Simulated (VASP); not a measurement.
# NiO (Fm-3m) in VASP: further runs

NiO is run at these levels: r2SCAN+U; tasks: single point.

Program: VASP 6.6.1. These are calculated values, not measurements. Logs are shortened: lines on timing, memory, paths and dates and some standing lists are left out, and cuts for length are marked.

## (1) The cell of the first run

The structure is cubic, space group Fm-3m (No. 225). The conventional cell has a = 4.201 Å, b = 4.201 Å, c = 4.201 Å, α = 90.00°, β = 90.00°, γ = 90.00°. Within 2.8 Å of Ni (site symmetry m-3m) lie 6 O at 2.10 Å. O (site symmetry m-3m) has 6 Ni at 2.10 Å within 2.8 Å.

## (2) Single point, r2SCAN+U

POSCAR

```
NiO
1.0
    0.0000000000      2.1005700000      2.1005700000
    2.1005700000      0.0000000000      2.1005700000
    2.1005700000      2.1005700000      0.0000000000
Ni O
1 1
Direct
    0.0000000000      0.0000000000      0.0000000000
    0.5000000000      0.5000000000      0.5000000000
```

INCAR.step1

```
SYSTEM = NiO
PREC = Accurate ; ENCUT = 770
ISMEAR = -1 ; SIGMA = 0.1
LREAL = .False. ; LASPH = .True.
NELM = 200 ; LMAXMIX = 4
LDAU = .True. ; LDAUTYPE = 2
LDAUL = 2 -1 ; LDAUU = 3.1 0
LDAUJ = 0 0 ; NBANDS = 19
GGA = PE ; ALGO = Normal
EDIFF = 1E-5 ; LWAVE = .True.
LCHARG = .False. ; GGA_COMPAT = .False.
```

INCAR.step2

```
SYSTEM = NiO
PREC = Accurate ; ENCUT = 770
EDIFF = 1E-6 ; ISMEAR = -1
SIGMA = 0.1 ; LREAL = .False.
LASPH = .True. ; NELM = 200
ALGO = Normal ; ISIF = 2
LWAVE = .False. ; LCHARG = .False.
LMAXMIX = 4 ; LDAU = .True.
LDAUTYPE = 2 ; LDAUL = 2 -1
LDAUU = 3.1 0 ; LDAUJ = 0 0
LDAUPRINT = 1 ; METAGGA = R2SCAN
LMIXTAU = .True. ; NBANDS = 19
ISTART = 1 ; GGA_COMPAT = .False.
```

KPOINTS

```
Automatic mesh
0
Gamma
  7 7 7
  0 0 0
```

Potentials or basis: VASP PAW PBE potentials, release 64 (Ni_sv_GW, O).

Command:

```bash
$ cat potpaw_PBE.64/Ni_sv_GW/POTCAR potpaw_PBE.64/O/POTCAR > POTCAR
$ cp INCAR.step1 INCAR
$ mpirun -np 1 vasp_std > vasp.out
$ cp INCAR.step2 INCAR
$ mpirun -np 1 vasp_std > vasp.out
```

OUTCAR:

```text
SYSTEM = NiO
   PREC = Accurate
   ENCUT = 770
   EDIFF = 1E-6
   ISMEAR = -1
   LREAL = .False.
   LASPH = .True.
   NELM = 200
   ISIF = 2
   METAGGA = R2SCAN
   ISTART = 1

 ion  position               nearest neighbor table
   1  0.000  0.000  0.000-   2 2.10   2 2.10   2 2.10   2 2.10   2 2.10   2 2.10
   2  0.500  0.500  0.500-   1 2.10   1 2.10   1 2.10   1 2.10   1 2.10   1 2.10

  LATTYP: Found a face centered cubic cell.
 ALAT       =     4.2011400000

  Lattice vectors:

 A1 = (   0.0000000000,   2.1005700000,   2.1005700000)
 A2 = (   2.1005700000,   0.0000000000,   2.1005700000)
 A3 = (   2.1005700000,   2.1005700000,   0.0000000000)

Analysis of symmetry for initial positions (statically):
=====================================================================
 Subroutine PRICEL returns:
 Original cell was already a primitive cell.

 Routine SETGRP: Setting up the symmetry group for a
 face centered cubic supercell.

 Subroutine GETGRP returns: Found 48 space group operations
 (whereof 48 operations were pure point group operations)
 out of a pool of 48 trial point group operations.

The static configuration has the point symmetry O_h .

Analysis of symmetry for dynamics (positions and initial velocities):
=====================================================================
 Subroutine PRICEL returns:
 Original cell was already a primitive cell.

 Routine SETGRP: Setting up the symmetry group for a
 face centered cubic supercell.

 Subroutine GETGRP returns: Found 48 space group operations
 (whereof 48 operations were pure point group operations)
 out of a pool of 48 trial point group operations.

The dynamic configuration has the point symmetry O_h .

 Subroutine INISYM returns: Found 48 space group operations
 (whereof 48 operations are pure point group operations),
 and found     1 'primitive' translations

----------------------------------------------------------------------------------------

                                     Primitive cell

  volume of cell :      18.5371

  direct lattice vectors                    reciprocal lattice vectors
     0.000000000  2.100570000  2.100570000    -0.238030630  0.238030630  0.238030630
     2.100570000  0.000000000  2.100570000     0.238030630 -0.238030630  0.238030630
     2.100570000  2.100570000  0.000000000     0.238030630  0.238030630 -0.238030630

  length of vectors
     2.970654583  2.970654583  2.970654583     0.412281145  0.412281145  0.412281145

  position of ions in fractional coordinates (direct lattice)
     0.000000000  0.000000000  0.000000000
     0.500000000  0.500000000  0.500000000

  ion indices of the primitive-cell ions
   primitive index   ion index
                 1           1
                 2           2

----------------------------------------------------------------------------------------

 KPOINTS: Automatic mesh

Automatic generation of k-mesh.
 Grid dimensions read from file:
 generate k-points for:    7    7    7

 Generating k-lattice:

  Cartesian coordinates                     Fractional coordinates (reciprocal lattice)
    -0.034004376  0.034004376  0.034004376     0.142857143  0.000000000  0.000000000
     0.034004376 -0.034004376  0.034004376     0.000000000  0.142857143  0.000000000
     0.034004376  0.034004376 -0.034004376     0.000000000  0.000000000  0.142857143

  Length of vectors
     0.058897306  0.058897306  0.058897306

  Shift w.r.t. Gamma in fractional coordinates (k-lattice)
     0.000000000  0.000000000  0.000000000

 Subroutine IBZKPT returns following result:
 ===========================================

 Found     20 irreducible k-points:

 Following reciprocal coordinates:
            Coordinates               Weight
  0.000000  0.000000  0.000000      1.000000
  0.142857  0.000000  0.000000      8.000000
  0.285714  0.000000  0.000000      8.000000
  0.428571  0.000000  0.000000      8.000000
  0.142857  0.142857  0.000000      6.000000
  0.285714  0.142857  0.000000     24.000000
[... 12 lines left out ...]
 -0.428571  0.428571  0.142857     24.000000
 -0.285714  0.428571  0.142857     24.000000
   k-points           NKPTS =     20   k-points in BZ     NKDIM =     20   number of bands    NBANDS=     19
   number of dos      NEDOS =    301   number of ions     NIONS =      2
   total plane-waves  NPLWV =  21952
   dimension x,y,z NGX =    28 NGY =   28 NGZ =   28
   dimension x,y,z NGXF=    56 NGYF=   56 NGZF=   56
   ions per type =               1   1
   NGX,Y,Z   is equivalent  to a cutoff of  15.67, 15.67, 15.67 a.u.
   NGXF,Y,Z  is equivalent  to a cutoff of  31.34, 31.34, 31.34 a.u.
 SYSTEM =  NiO
   PREC   = accura    normal or accurate (medium, high low for compatibility)
   ISTART =      1    job   : 0-new  1-cont  2-samecut
   ICHARG =      0    charge: 1-file 2-atom 10-const
   ISPIN  =      1    spin polarized calculation?
   LNONCOLLINEAR =      F non collinear calculations
   LSORBIT =      F    spin-orbit coupling
   LASPH  =      T    aspherical Exc in radial PAW
   ENCUT  =  770.0 eV  56.59 Ry    7.52 a.u.   6.72  6.72  6.72*2*pi/ulx,y,z
   NELM   =    200;   NELMIN=  2; NELMDL=  0     # of ELM steps
   EDIFF  = 0.1E-05   stopping-criterion for ELM
   LREAL  =      F    real-space projection
   EDIFFG = 0.1E-04   stopping-criterion for IOM
   NSW    =      0    number of steps for IOM
   IBRION =     -1    ionic relax: 0-MD 1-quasi-New 2-CG
   NFREE  =      0    steps in history (QN), initial steepest desc. (CG)
   ISIF   =      2    stress and relaxation
   ISYM   =      2    0-nonsym 1-usesym 2-fastsym
   POTIM  = 0.5000    time-step for ionic-motion
   TEBEG  =    0.0;   TEEND  =   0.0 temperature during run
   PSTRESS=    0.0 pullay stress
   NELECT =      24.0000    total number of electrons
   NUPDOWN=      -1.0000    fix difference up-down
   EMIN   =  10.00;   EMAX   =-10.00  energy-range for DOS
   EFERMI =   0.00;   METHOD = LEGACY
   ISMEAR =    -1;   SIGMA  =   0.10  broadening in eV -4-tet -1-fermi 0-gaus
   EFERMI_NEDOS =   21; number of points for ismear=-14 and -15
   IALGO  =     38    algorithm
   IMIX   =      4    mixing-type and parameters
     AMIX     =   0.40;   BMIX     =  1.00
     AMIX_MAG =   1.60;   BMIX_MAG =  1.00
  volume/ion in A,a.u.               =       9.27        62.55
  Fermi-wavevector in a.u.,A,eV,Ry     =   1.784287  3.371814 43.316606  3.183681
  Thomas-Fermi vector in A             =   2.848304
   LORBIT       =      0    0 simple, 1 ext, 2 COOP (PROOUT), +10 PAW based schemes
 LDA+U is selected, type is set to LDAUTYPE =  2
   angular momentum for each species LDAUL =     2   -1
   U (eV)           for each species LDAUU =   3.1  0.0
   J (eV)           for each species LDAUJ =   0.0  0.0
   METAGGA = R2SCAN    functional components
   LHFCALC =     F    Hartree Fock is set to
   AEXX    =    0.0000 exact exchange contribution
   IVDW    =     0    specifies the selected vdW correction
   LEPSILON=     F    determine dielectric tensor
   LRPA    =     F    only Hartree local field effects (RPA)
 non-spin polarized calculation
  energy-cutoff  :      770.00
  volume of cell :       18.54
 maximum number of plane-waves:       914
   NGX = 13   NGY = 13   NGZ = 13

atom =   1  type =  1  l = 2

 onsite density matrix

spin component  1

  0.9248 -0.0000 -0.0000  0.0000  0.0000
 -0.0000  0.9248  0.0000 -0.0000  0.0000
 -0.0000  0.0000  0.5934 -0.0000  0.0000
  0.0000 -0.0000 -0.0000  0.9248 -0.0000
  0.0000  0.0000  0.0000 -0.0000  0.5934

spin component  2

  0.9248 -0.0000 -0.0000  0.0000  0.0000
 -0.0000  0.9248  0.0000 -0.0000  0.0000
 -0.0000  0.0000  0.5934 -0.0000  0.0000
  0.0000 -0.0000 -0.0000  0.9248 -0.0000
  0.0000  0.0000  0.0000 -0.0000  0.5934

 occupancies and eigenvectors

  o =  0.5934  v =  0.0000  0.0000 -0.1693  0.0000  0.9856  0.0000  0.0000  0.0000  0.0000  0.0000      0.0000  0.0000  0.0000  0.0000  0.0000  0.0000  0.0000  0.0000  0.0000  0.0000
  o =  0.5934  v =  0.0000  0.0000  0.0000  0.0000  0.0000  0.0000  0.0000 -0.1693  0.0000  0.9856      0.0000  0.0000  0.0000  0.0000  0.0000  0.0000  0.0000  0.0000  0.0000  0.0000
  o =  0.5934  v =  0.0000  0.0000  0.0000  0.0000  0.0000  0.0000 -0.0000 -0.9856 -0.0000 -0.1693      0.0000  0.0000  0.0000  0.0000  0.0000  0.0000  0.0000  0.0000  0.0000  0.0000
  o =  0.5934  v =  0.0000 -0.0000 -0.9856 -0.0000 -0.1693  0.0000  0.0000  0.0000  0.0000  0.0000      0.0000  0.0000  0.0000  0.0000  0.0000  0.0000  0.0000  0.0000  0.0000  0.0000
  o =  0.9248  v =  0.0000  0.9919 -0.0000  0.1272 -0.0000  0.0000  0.0000  0.0000  0.0000  0.0000      0.0000  0.0000  0.0000  0.0000  0.0000  0.0000  0.0000  0.0000  0.0000  0.0000
  o =  0.9248  v =  0.0000  0.0000  0.0000  0.0000  0.0000  0.0000  0.9919 -0.0000  0.1272 -0.0000      0.0000  0.0000  0.0000  0.0000  0.0000  0.0000  0.0000  0.0000  0.0000  0.0000
  o =  0.9248  v =  0.0000 -0.1272  0.0000  0.9919 -0.0000  0.0000  0.0000  0.0000  0.0000  0.0000      0.0000  0.0000  0.0000  0.0000  0.0000  0.0000  0.0000  0.0000  0.0000  0.0000
  o =  0.9248  v =  0.0000  0.0000  0.0000  0.0000  0.0000  0.0000 -0.1272  0.0000  0.9919 -0.0000      0.0000  0.0000  0.0000  0.0000  0.0000  0.0000  0.0000  0.0000  0.0000  0.0000
  o =  0.9248  v =  1.0000  0.0000  0.0000  0.0000  0.0000  0.0000  0.0000  0.0000  0.0000  0.0000      0.0000  0.0000  0.0000  0.0000  0.0000  0.0000  0.0000  0.0000  0.0000  0.0000
  o =  0.9248  v =  0.0000  0.0000  0.0000  0.0000  0.0000  1.0000  0.0000  0.0000  0.0000  0.0000      0.0000  0.0000  0.0000  0.0000  0.0000  0.0000  0.0000  0.0000  0.0000  0.0000

 number of electron      23.9999993 magnetization

 Free energy of the ion-electron system (eV)
  ---------------------------------------------------
  ext. energy  EPLUGINS =         0.00000000
  ---------------------------------------------------
  free energy    TOTEN  =       -18.04714829 eV

  energy without entropy =      -17.99192255  energy(sigma->0) =      -18.01953542

 E-fermi :   6.6488     XC(G=0): -13.6821

 val. band max:        6.6210381103   @ k =  -0.4286   0.4286   0.1429
 cond. band min:       6.8224847009   @ k =   0.2857   0.1429   0.0000
 fundamental gap:      0.2014465906
 Fermi energy:         6.6487514599

 k-point     1 :       0.0000    0.0000    0.0000
  band No.  band energies     occupation
      1     -99.8586      2.00000
      2     -58.8160      2.00000
      3     -58.8159      2.00000
      4     -58.8159      2.00000
      5     -14.9165      2.00000
      6       3.2478      2.00000
[... 417 lines left out ...]
      6      -0.0205      2.00000
[... 11 lines left out ...]
     18      28.0646      0.00000
     19      30.5776      0.00000

------------------------ aborting loop because EDIFF is reached ----------------------------------------

  FORCE on cell =-STRESS in cart. coord.  units (eV):
  Direction    XX          YY          ZZ          XY          YZ          ZX
  --------------------------------------------------------------------------------------
  -------------------------------------------------------------------------------------
  Total       -1.6144370     -1.6144370     -1.6144370      0.0000000      0.0000000     -0.0000000
  in kB     -139.5372662   -139.5372662   -139.5372662      0.0000000      0.0000000     -0.0000000
  external PRESSURE =    -139.5372662 kB  Pullay stress =       0.0000000 kB

 VOLUME and BASIS-vectors are now :
 -----------------------------------------------------------------------------
  energy-cutoff  :      770.00
  volume of cell :       18.54
      direct lattice vectors                 reciprocal lattice vectors
     0.000000000  2.100570000  2.100570000    -0.238030630  0.238030630  0.238030630
     2.100570000  0.000000000  2.100570000     0.238030630 -0.238030630  0.238030630
     2.100570000  2.100570000  0.000000000     0.238030630  0.238030630 -0.238030630

 POSITION                                       TOTAL-FORCE (eV/Angst)
 -----------------------------------------------------------------------------------
      0.00000      0.00000      0.00000         0.000000      0.000000      0.000000
      2.10057      2.10057      2.10057        -0.000000      0.000000     -0.000000
 -----------------------------------------------------------------------------------
    total drift:                               -0.000000      0.000000      0.000000

  FREE ENERGIE OF THE ION-ELECTRON SYSTEM (eV)
  ---------------------------------------------------
  free  energy   TOTEN  =       -18.0471482921 eV

  energy  without entropy=      -17.9919225528  energy(sigma->0) =      -18.01953542
```

Wall time 52 s (1 thread of Intel Xeon Platinum 8375C at 2.90GHz (Ice Lake), shared host); peak memory 0.18 GiB.

What came out:

```yaml
Free_energy: -18.0471 eV
Pressure: -14.0 GPa
Band_gap_on_the_k_mesh: zero (bands 12 and 13 overlap by 2.63 eV)
```

Eigenvalues of the final occupation matrices:
```csv
site,spin,trace,eigenvalues
site 1 d,1,3.96,0.59 0.59 0.92 0.92 0.92
site 1 d,2,3.96,0.59 0.59 0.92 0.92 0.92
```

Caveat: the k points lie up to 0.37 Å⁻¹ apart, too coarse for converged energies and pressures of a metal; the PAW data sets were made with another functional, which shifts forces and pressure a little; the run has no spin polarisation; U without spin polarisation on a metal has little footing. Spin polarisation is off, so any magnetic state and its effect on volume and gap are missing.

## (3) Single point, r2SCAN+U

POSCAR is that of step 2.

INCAR.step1

```
SYSTEM = NiO
PREC     = Accurate       ! precision mode
ENCUT    = 660            ! plane-wave cutoff, eV
ISMEAR   = -1             ! smearing method
SIGMA    = 0.1            ! smearing width, eV
LREAL    = .FALSE.        ! projectors in reciprocal space
LASPH    = .TRUE.         ! aspherical terms in the spheres
NELM     = 200            ! most SCF steps
LMAXMIX  = 4              ! l up to which the mixer works
LDAU     = .TRUE.         ! DFT+U
LDAUTYPE = 2            
LDAUL    = 2 -1           ! shell
LDAUU    = 3.1 0          ! U, eV
LDAUJ    = 0 0          
NBANDS   = 15             ! bands
GGA      = PE             ! functional
ALGO     = Normal         ! electronic algorithm
EDIFF    = 1E-5           ! SCF threshold, eV
LWAVE    = .TRUE.         ! write WAVECAR
LCHARG   = .FALSE.        ! write CHGCAR
GGA_COMPAT= .FALSE.
```

INCAR.step2

```
SYSTEM = NiO
PREC     = Accurate       ! precision mode
ENCUT    = 660            ! plane-wave cutoff, eV
EDIFF    = 1E-6           ! SCF threshold, eV
ISMEAR   = -1             ! smearing method
SIGMA    = 0.1            ! smearing width, eV
LREAL    = .FALSE.        ! projectors in reciprocal space
LASPH    = .TRUE.         ! aspherical terms in the spheres
NELM     = 200            ! most SCF steps
ALGO     = Normal         ! electronic algorithm
ISIF     = 2              ! what is computed and relaxed
LWAVE    = .FALSE.        ! write WAVECAR
LCHARG   = .TRUE.         ! write CHGCAR
LMAXMIX  = 4              ! l up to which the mixer works
LDAU     = .TRUE.         ! DFT+U
LDAUTYPE = 2            
LDAUL    = 2 -1           ! shell
LDAUU    = 3.1 0          ! U, eV
LDAUJ    = 0 0          
LDAUPRINT= 1            
METAGGA  = R2SCAN         ! meta-GGA
LMIXTAU  = .TRUE.       
LELF     = .TRUE.         ! ELF
LVHAR    = .TRUE.       
NBANDS   = 15             ! bands
ISTART   = 1            
GGA_COMPAT= .FALSE.
```

KPOINTS

```
Automatic mesh
0
G
  14 14 14
  0 0 0
```

Potentials or basis: VASP PAW PBE potentials, release 64 (Ni, O).

Command:

```bash
$ cat potpaw_PBE.64/Ni/POTCAR potpaw_PBE.64/O/POTCAR > POTCAR
$ cp INCAR.step1 INCAR
$ mpirun -np 1 vasp_std > vasp.out
$ cp INCAR.step2 INCAR
$ mpirun -np 1 vasp_std > vasp.out
```

Run time: 3.3 min. Hardware: 1 thread of Intel Xeon 8481C, shared host; peak memory 0.19 GiB.

It converged, with:

- Free energy: -17.5334 eV
- Pressure: -17.1 GPa
- Band gap on the k mesh: zero (bands 8 and 9 overlap by 2.79 eV)

Levels at points of the mesh, in eV from the Fermi level:
```
           k point  band 5  band 6  band 7  band 8  band 9  band 10  band 11  band 12
(0.00, 0.00, 0.00)   -3.15   -3.15   -3.15   -1.50   -1.50     2.18    18.74    18.92
(0.50, 0.00, 0.00)   -2.32   -2.32   -1.87    1.29    1.29     6.37    10.74    15.03
(0.50, 0.50, 0.00)   -3.96   -2.19   -2.19   -1.13   -0.63     7.10    11.39    12.32
```

Eigenvalues of the final occupation matrices:
```
    site  spin  trace               eigenvalues
site 1 d     1   4.22  0.65 0.65 0.97 0.97 0.97
site 1 d     2   4.22  0.65 0.65 0.97 0.97 0.97
```

Caveat: the cell stands under tension; the PAW data sets were made with another functional, which shifts forces and pressure a little; the run has no spin polarisation; U without spin polarisation on a metal has little footing.

The gap in the log of VASP goes by the Fermi energy; the results here count the filled bands.